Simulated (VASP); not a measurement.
## Si16O (a cell with a defect): single point with PBE+D3(BJ)

Si16O (a cell with a defect):

```xyz
17
Lattice="0.0000 5.4300 5.4300 5.4300 0.0000 5.4300 5.4300 5.4300 0.0000" Properties=species:S:1:pos:R:3 pbc="T T T"
Si    0.0542    0.0138    0.0234
Si    1.3495    1.4295    1.3798
Si    2.8829    2.5944   -0.0036
Si    4.1971    3.9904    1.3438
Si    2.5119    0.1439    2.9772
Si    4.1324    1.4085    4.1294
Si    5.5479    2.5120    2.5690
Si    6.9211    3.7474    3.9764
Si   -0.0123    2.7680    2.7600
Si    1.4032    4.0568    4.1225
Si    2.8235    5.3065    2.7304
Si    4.1934    6.6812    4.0656
Si    2.7696    2.7436    5.5128
Si    3.8330    4.1526    7.1041
Si    5.2168    5.4058    5.7034
Si    6.9297    6.5972    6.7043
O     5.6683    3.9440    5.0614
```

```yaml
Program: VASP 6.6.1
Task: single point
Functional: PBE
Dispersion: D3(BJ)
Potentials_or_basis: VASP PAW PBE potentials, release 64 (Si, O)
Cutoff: 520 eV
k_mesh: 2 × 2 × 2
Occupations: fermi-dirac, width 0.05 eV
Spin: collinear spin, zero start
Starting_moments: "[0.0, 0.0, 0.0, 0.0, 0.0, 0.0, 0.0, 0.0, 0.0, 0.0, 0.0, 0.0, 0.0, 0.0, 0.0, 0.0, 0.0] μB"
```

```yaml
Pressure: 1.7 GPa
Largest_force: 0.070 eV/Å
Band_gap_on_the_k_mesh: 0.49 eV
Net_moment: 0.00 μB per cell
Valence_electrons_inside_the_program's_atomic_spheres: Si 1.70, 1.68, 1.72, 1.71, 1.69 (each value once); O 5.17
Dispersion_energy_per_atom: -0.307 eV
```

Forces in eV/Å, atoms in the order of the input:
```
Si   0.000 -0.002  0.002
Si  -0.002 -0.003  0.001
Si  -0.008  0.006  0.001
Si  -0.001  0.002  0.004
Si   0.006 -0.010 -0.003
Si   0.002 -0.002  0.003
Si   0.009  0.002  0.006
Si   0.036 -0.038 -0.047
Si   0.000  0.000  0.004
Si   0.001  0.000  0.002
Si   0.002 -0.001  0.004
Si  -0.007  0.007  0.012
Si   0.002  0.000 -0.002
Si   0.014  0.000 -0.009
Si  -0.041  0.039  0.040
Si  -0.003 -0.002  0.002
O   -0.009  0.001 -0.018
```

Stress tensor (GPa, compression positive):
```
 1.74 -1.51 -0.89
-1.51  1.53  1.42
-0.89  1.42  1.86
```

Levels at points of the mesh, in eV from the valence-band top:
Spin up:
```tsv
k point	band 32	band 33	band 34	band 35	band 36	band 37	band 38	band 39
(0.00, 0.00, 0.00)	-0.93	-0.32	-0.06	0.00	0.49	0.79	0.82	0.99
(0.50, 0.00, 0.00)	-0.73	-0.70	-0.62	-0.07	1.16	1.47	1.51	1.60
(0.00, 0.50, 0.00)	-1.23	-0.76	-0.62	-0.56	1.24	1.46	1.61	1.69
(0.00, 0.00, 0.50)	-1.19	-0.82	-0.64	-0.50	1.29	1.45	1.60	1.71
(0.50, 0.50, 0.50)	-1.23	-0.77	-0.59	-0.57	1.30	1.44	1.60	1.71
(0.50, 0.50, 0.00)	-1.38	-1.31	-1.06	-0.90	1.41	1.48	2.32	2.41
(0.00, 0.50, 0.50)	-1.43	-1.27	-1.12	-0.77	1.36	1.48	2.32	2.43
(0.50, 0.00, 0.50)	-1.43	-1.29	-1.17	-0.26	1.18	1.47	2.32	2.37
```
Spin down:
```
           k point  band 31  band 32  band 33  band 34  band 35  band 36  band 37  band 38  band 39  band 40
(0.00, 0.00, 0.00)    -0.96    -0.93    -0.32    -0.06     0.00     0.49     0.79     0.82     0.99     1.20
(0.50, 0.00, 0.00)    -1.37    -0.73    -0.70    -0.62    -0.07     1.16     1.47     1.51     1.60     1.72
(0.00, 0.50, 0.00)    -1.45    -1.23    -0.76    -0.62    -0.56     1.24     1.46     1.61     1.69     1.73
(0.00, 0.00, 0.50)    -1.51    -1.19    -0.82    -0.64    -0.50     1.29     1.45     1.60     1.71     1.86
(0.50, 0.50, 0.50)    -1.43    -1.23    -0.77    -0.59    -0.57     1.30     1.44     1.60     1.71     1.74
(0.50, 0.50, 0.00)    -1.44    -1.38    -1.31    -1.06    -0.90     1.41     1.48     2.32     2.41     2.55
(0.00, 0.50, 0.50)    -1.46    -1.43    -1.27    -1.12    -0.77     1.36     1.48     2.32     2.43     2.53
(0.50, 0.00, 0.50)    -1.48    -1.43    -1.29    -1.17    -0.26     1.18     1.47     2.32     2.37     2.50
```

Run time: 4.5 min on 1 thread of Intel(R) Xeon(R) 6975P-C (Granite Rapids), on a shared host, peak memory 0.71 GiB.

Caveat: the k points lie up to 0.50 Å⁻¹ apart.
